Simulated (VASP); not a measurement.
# Ta (I4mm) in VASP: notebook

The runs below take Ta through single point, with PBEsol.

All numbers are computed with VASP 6.6.1; they aren't measurements. Logs are shortened: lines on timing, memory, paths and dates and some standing lists are left out, and cuts for length are marked.

## (1) The cell of the first run

The structure is tetragonal, space group I4mm (No. 107). The conventional cell has a = 6.605 Å, b = 6.605 Å, c = 6.605 Å, α = 90.00°, β = 90.00°, γ = 90.00°. Within 3.7 Å of Ta (site symmetry 4mm) lie 14 Ta at 2.83 to 3.36 Å. Ta (site symmetry m) has 14 Ta at 2.83 to 3.30 Å within 3.7 Å. Ta (site symmetry 2mm) has 14 Ta at 2.86 to 3.30 Å within 3.8 Å. Within 3.8 Å of Ta (site symmetry 4mm) lie 14 Ta at 2.86 to 3.36 Å.

## (2) Single point, PBEsol (atom 1 (Ta) moved +0.056 Å along Cartesian [0 0 1])

INCAR

```
PREC = Accurate
ENCUT = 520
EDIFF = 1E-6
ISMEAR = 0
SIGMA = 0.15
LREAL = F
LASPH = T
NELM = 100
ALGO = Fast
ISIF = 2
LWAVE = F
LCHARG = T
GGA = PS
LELF = T
LVHAR = T
NBANDS = 54
```

KPOINTS

```
Automatic mesh
0
Gamma
  10 10 10
```

POSCAR

```
Ta
1.0
   -3.3025600000     -3.3025600000      3.3025600000
   -3.3025600000      3.3025600000     -3.3025600000
    3.3025600000     -3.3025600000     -3.3025600000
Ta
8
Direct
    0.5000000000      0.4914763093      0.4914763093
    0.0000000000      0.5000000000      0.5000000000
    0.5000000000      0.0000000000      0.5000000000
    0.0000000000      0.0000000000      0.5000000000
    0.5000000000      0.5000000000      0.0000000000
    0.0000000000      0.5000000000      0.0000000000
    0.5000000000      0.0000000000      0.0000000000
    0.0000000000      0.0000000000      0.0000000000
```

Potentials or basis: VASP PAW PBE potentials, release 64 (Ta_pv).

Run with:

```
> cat potpaw_PBE.64/Ta_pv/POTCAR > POTCAR
> mpirun -np 1 vasp_std > vasp.out
```

OUTCAR:

```text
PREC = Accurate
   ENCUT = 520
   EDIFF = 1E-6
   ISMEAR = 0
   LREAL = F
   LASPH = T
   NELM = 100
   ISIF = 2
   GGA = PS

 ion  position               nearest neighbor table
   1  0.500  0.491  0.491-   2 2.83   3 2.83   5 2.83   8 2.83   3 2.89   5 2.89   2 2.89   8 2.89
                             7 3.25   4 3.30   4 3.30   6 3.30   6 3.30   7 3.36
   2  0.000  0.500  0.500-   1 2.83   6 2.86   7 2.86   6 2.86   4 2.86   4 2.86   7 2.86   1 2.89
                             5 3.30   8 3.30   8 3.30   5 3.30   3 3.30   3 3.30
   3  0.500  0.000  0.500-   1 2.83   4 2.86   6 2.86   7 2.86   7 2.86   4 2.86   6 2.86   1 2.89
                             5 3.30   5 3.30   8 3.30   8 3.30   2 3.30   2 3.30
   4  0.000  0.000  0.500-   2 2.86   3 2.86   5 2.86   8 2.86   8 2.86   2 2.86   3 2.86   5 2.86
                             6 3.30   7 3.30   7 3.30   6 3.30   1 3.30   1 3.30
   5  0.500  0.500  0.000-   1 2.83   4 2.86   6 2.86   7 2.86   7 2.86   6 2.86   4 2.86   1 2.89
                             2 3.30   3 3.30   8 3.30   2 3.30   8 3.30   3 3.30
   6  0.000  0.500  0.000-   2 2.86   3 2.86   5 2.86   8 2.86   2 2.86   8 2.86   5 2.86   3 2.86
                             4 3.30   7 3.30   7 3.30   4 3.30   1 3.30   1 3.30
   7  0.500  0.000  0.000-   2 2.86   3 2.86   5 2.86   8 2.86   3 2.86   5 2.86   8 2.86   2 2.86
                             1 3.25   6 3.30   4 3.30   6 3.30   4 3.30   1 3.36
   8  0.000  0.000  0.000-   1 2.83   4 2.86   6 2.86   7 2.86   4 2.86   6 2.86   7 2.86   1 2.89
                             3 3.30   2 3.30   2 3.30   3 3.30   5 3.30   5 3.30

  LATTYP: Found a body centered cubic cell.
 ALAT       =     6.6051200000

  Lattice vectors:

 A1 = (  -3.3025600000,  -3.3025600000,   3.3025600000)
 A2 = (  -3.3025600000,   3.3025600000,  -3.3025600000)
 A3 = (   3.3025600000,  -3.3025600000,  -3.3025600000)

Analysis of symmetry for initial positions (statically):
=====================================================================
 Subroutine PRICEL returns:
 Original cell was already a primitive cell.

 Routine SETGRP: Setting up the symmetry group for a
 body centered cubic supercell.

 Subroutine GETGRP returns: Found  8 space group operations
 (whereof  2 operations were pure point group operations)
 out of a pool of 48 trial point group operations.

The static configuration has the point symmetry C_1h.
 The point group associated with its full space group is C_4v.

Analysis of symmetry for dynamics (positions and initial velocities):
=====================================================================
 Subroutine PRICEL returns:
 Original cell was already a primitive cell.

 Routine SETGRP: Setting up the symmetry group for a
 body centered cubic supercell.

 Subroutine GETGRP returns: Found  8 space group operations
 (whereof  2 operations were pure point group operations)
 out of a pool of 48 trial point group operations.

The dynamic configuration has the point symmetry C_1h.
 The point group associated with its full space group is C_4v.

 Subroutine INISYM returns: Found  8 space group operations
 (whereof  2 operations are pure point group operations),
 and found     1 'primitive' translations

----------------------------------------------------------------------------------------

                                     Primitive cell

  volume of cell :     144.0828

  direct lattice vectors                    reciprocal lattice vectors
    -3.302560000 -3.302560000  3.302560000    -0.151397704 -0.151397704  0.000000000
    -3.302560000  3.302560000 -3.302560000    -0.151397704  0.000000000 -0.151397704
     3.302560000 -3.302560000 -3.302560000     0.000000000 -0.151397704 -0.151397704

  length of vectors
     5.720201715  5.720201715  5.720201715     0.214108686  0.214108686  0.214108686

  position of ions in fractional coordinates (direct lattice)
     0.500000000  0.491476309  0.491476309
     0.000000000  0.500000000  0.500000000
     0.500000000  0.000000000  0.500000000
     0.000000000  0.000000000  0.500000000
     0.500000000  0.500000000  0.000000000
     0.000000000  0.500000000  0.000000000
     0.500000000  0.000000000  0.000000000
     0.000000000  0.000000000  0.000000000

  ion indices of the primitive-cell ions
   primitive index   ion index
                 1           1
                 2           2
                 3           3
                 4           4
                 5           5
                 6           6
                 7           7
                 8           8

----------------------------------------------------------------------------------------

 KPOINTS: Automatic mesh

Automatic generation of k-mesh.
 Grid dimensions read from file:
 generate k-points for:   10   10   10

 Generating k-lattice:

  Cartesian coordinates                     Fractional coordinates (reciprocal lattice)
    -0.015139770 -0.015139770  0.000000000     0.100000000  0.000000000  0.000000000
    -0.015139770  0.000000000 -0.015139770     0.000000000  0.100000000  0.000000000
     0.000000000 -0.015139770 -0.015139770     0.000000000  0.000000000  0.100000000

  Length of vectors
     0.021410869  0.021410869  0.021410869

  Shift w.r.t. Gamma in fractional coordinates (k-lattice)
     0.000000000  0.000000000  0.000000000

 Subroutine IBZKPT returns following result:
 ===========================================

 Found    102 irreducible k-points:

 Following reciprocal coordinates:
            Coordinates               Weight
  0.000000  0.000000  0.000000      1.000000
  0.100000  0.000000  0.000000      4.000000
  0.000000  0.100000  0.000000      8.000000
  0.200000  0.000000  0.000000      4.000000
  0.000000  0.200000  0.000000      8.000000
  0.300000  0.000000  0.000000      4.000000
[... 16 lines left out ...]
  0.200000  0.200000  0.000000     16.000000
  0.000000  0.200000  0.200000      8.000000
 [... further k-points ...]
   k-points           NKPTS =    102   k-points in BZ     NKDIM =    102   number of bands    NBANDS=     54
   number of dos      NEDOS =    301   number of ions     NIONS =      8
   total plane-waves  NPLWV = 110592
   dimension x,y,z NGX =    48 NGY =   48 NGZ =   48
   dimension x,y,z NGXF=    96 NGYF=   96 NGZF=   96
   ions per type =               8
   NGX,Y,Z   is equivalent  to a cutoff of  13.95, 13.95, 13.95 a.u.
   NGXF,Y,Z  is equivalent  to a cutoff of  27.90, 27.90, 27.90 a.u.
 SYSTEM =  unknown system
   PREC   = accura    normal or accurate (medium, high low for compatibility)
   ISTART =      0    job   : 0-new  1-cont  2-samecut
   ICHARG =      2    charge: 1-file 2-atom 10-const
   ISPIN  =      1    spin polarized calculation?
   LNONCOLLINEAR =      F non collinear calculations
   LSORBIT =      F    spin-orbit coupling
   LASPH  =      T    aspherical Exc in radial PAW
   ENCUT  =  520.0 eV  38.22 Ry    6.18 a.u.  10.64 10.64 10.64*2*pi/ulx,y,z
   NELM   =    100;   NELMIN=  2; NELMDL= -5     # of ELM steps
   EDIFF  = 0.1E-05   stopping-criterion for ELM
   LREAL  =      F    real-space projection
   EDIFFG = 0.1E-04   stopping-criterion for IOM
   NSW    =      0    number of steps for IOM
   IBRION =     -1    ionic relax: 0-MD 1-quasi-New 2-CG
   NFREE  =      0    steps in history (QN), initial steepest desc. (CG)
   ISIF   =      2    stress and relaxation
   ISYM   =      2    0-nonsym 1-usesym 2-fastsym
   POTIM  = 0.5000    time-step for ionic-motion
   TEBEG  =    0.0;   TEEND  =   0.0 temperature during run
   PSTRESS=    0.0 pullay stress
   NELECT =      88.0000    total number of electrons
   NUPDOWN=      -1.0000    fix difference up-down
   EMIN   =  10.00;   EMAX   =-10.00  energy-range for DOS
   EFERMI =   0.00;   METHOD = LEGACY
   ISMEAR =     0;   SIGMA  =   0.15  broadening in eV -4-tet -1-fermi 0-gaus
   EFERMI_NEDOS =   21; number of points for ismear=-14 and -15
   IALGO  =     68    algorithm
   IMIX   =      4    mixing-type and parameters
     AMIX     =   0.40;   BMIX     =  1.00
     AMIX_MAG =   1.60;   BMIX_MAG =  1.00
  volume/ion in A,a.u.               =      18.01       121.54
  Fermi-wavevector in a.u.,A,eV,Ry     =   1.388988  2.624806 26.249534  1.929286
  Thomas-Fermi vector in A             =   2.513061
   LORBIT       =      0    0 simple, 1 ext, 2 COOP (PROOUT), +10 PAW based schemes
   GGA     = PS    functional components
   LHFCALC =     F    Hartree Fock is set to
   AEXX    =    0.0000 exact exchange contribution
   IVDW    =     0    specifies the selected vdW correction
   LEPSILON=     F    determine dielectric tensor
   LRPA    =     F    only Hartree local field effects (RPA)
 non-spin polarized calculation
 RMM-DIIS sequential band-by-band and
 Gauss-broadening in eV      SIGMA  =   0.15
  energy-cutoff  :      520.00
  volume of cell :      144.08
 maximum number of plane-waves:      3925
 NGX is ok and might be reduce to    48

 number of electron      88.0000015 magnetization

 Free energy of the ion-electron system (eV)
  ---------------------------------------------------
  ext. energy  EPLUGINS =         0.00000000
  ---------------------------------------------------
  free energy    TOTEN  =      -100.42530881 eV

  energy without entropy =     -100.31014415  energy(sigma->0) =     -100.36772648

 E-fermi :   5.3100     XC(G=0): -12.7287

 val. band max:        5.3088410176   @ k =   0.5000   0.5000   0.2000
 cond. band min:       5.3120955224   @ k =   0.5000   0.2000  -0.4000
 fundamental gap:      0.0032545048
 Fermi energy:         5.3099922334

 k-point     1 :       0.0000    0.0000    0.0000
  band No.  band energies     occupation
      1     -28.8903      2.00000
      2     -28.8889      2.00000
      3     -28.8889      2.00000
      4     -28.8867      2.00000
      5     -28.8867      2.00000
      6     -28.8856      2.00000
[... 46 lines left out ...]
     53       9.2704      0.00000
     54       9.3101      0.00000
[... 1309 lines left out ...]
     53       8.8581      0.00000
     54       8.8864      0.00000

 [... further k-points ...]

------------------------ aborting loop because EDIFF is reached ----------------------------------------

  FORCE on cell =-STRESS in cart. coord.  units (eV):
  Direction    XX          YY          ZZ          XY          YZ          ZX
  --------------------------------------------------------------------------------------
  -------------------------------------------------------------------------------------
  Total       -3.1988767     -3.1988767     -3.2228873     -0.0000000      0.0000000      0.0000000
  in kB      -35.5709894    -35.5709894    -35.8379828     -0.0000000      0.0000000      0.0000000
  external PRESSURE =     -35.6599872 kB  Pullay stress =       0.0000000 kB

 VOLUME and BASIS-vectors are now :
 -----------------------------------------------------------------------------
  energy-cutoff  :      520.00
  volume of cell :      144.08
      direct lattice vectors                 reciprocal lattice vectors
    -3.302560000 -3.302560000  3.302560000    -0.151397704 -0.151397704  0.000000000
    -3.302560000  3.302560000 -3.302560000    -0.151397704  0.000000000 -0.151397704
     3.302560000 -3.302560000 -3.302560000     0.000000000 -0.151397704 -0.151397704

 POSITION                                       TOTAL-FORCE (eV/Angst)
 -----------------------------------------------------------------------------------
     -1.65128     -1.65128     -1.59498         0.000000      0.000000     -0.560940
      0.00000      0.00000     -3.30256        -0.044457     -0.044457      0.123101
      0.00000     -3.30256      0.00000         0.044457     -0.044457      0.123101
      1.65128     -1.65128     -1.65128        -0.000000      0.000000      0.072883
     -3.30256      0.00000      0.00000        -0.044457      0.044457      0.123101
     -1.65128      1.65128     -1.65128         0.000000     -0.000000      0.072883
     -1.65128     -1.65128      1.65128         0.000000      0.000000     -0.077229
      0.00000      0.00000      0.00000         0.044457      0.044457      0.123101
 -----------------------------------------------------------------------------------
    total drift:                               -0.000000     -0.000000      0.000089

  FREE ENERGIE OF THE ION-ELECTRON SYSTEM (eV)
  ---------------------------------------------------
  free  energy   TOTEN  =      -100.4253088065 eV

  energy  without entropy=     -100.3101441485  energy(sigma->0) =     -100.36772648
```

Wall time 48 min (1 thread of Intel Xeon 8259CL, shared host); peak memory 0.68 GiB.

What came out:

- Free energy: -100.4253 eV
- Pressure: -3.6 GPa
- Largest force: 0.561 eV/Å
- Band gap on the k mesh: zero (bands 44 and 45 overlap by 2.53 eV)

Forces in eV/Å, atoms in the order of the input:
```
Ta   0.000  0.000 -0.561
Ta  -0.044 -0.044  0.123
Ta   0.044 -0.044  0.123
Ta   0.000  0.000  0.073
Ta  -0.044  0.044  0.123
Ta   0.000  0.000  0.073
Ta   0.000  0.000 -0.077
Ta   0.044  0.044  0.123
```

Caveat: the cell differs from its parent crystal (atom 1 (Ta) moved +0.056 Å along Cartesian [0 0 1]); the cell stands under tension; the PAW data sets were made with another functional, which shifts forces and pressure a little; spin-orbit coupling is left out, which moves the levels of the heavy elements.

(Continued in part 2 of 2.)
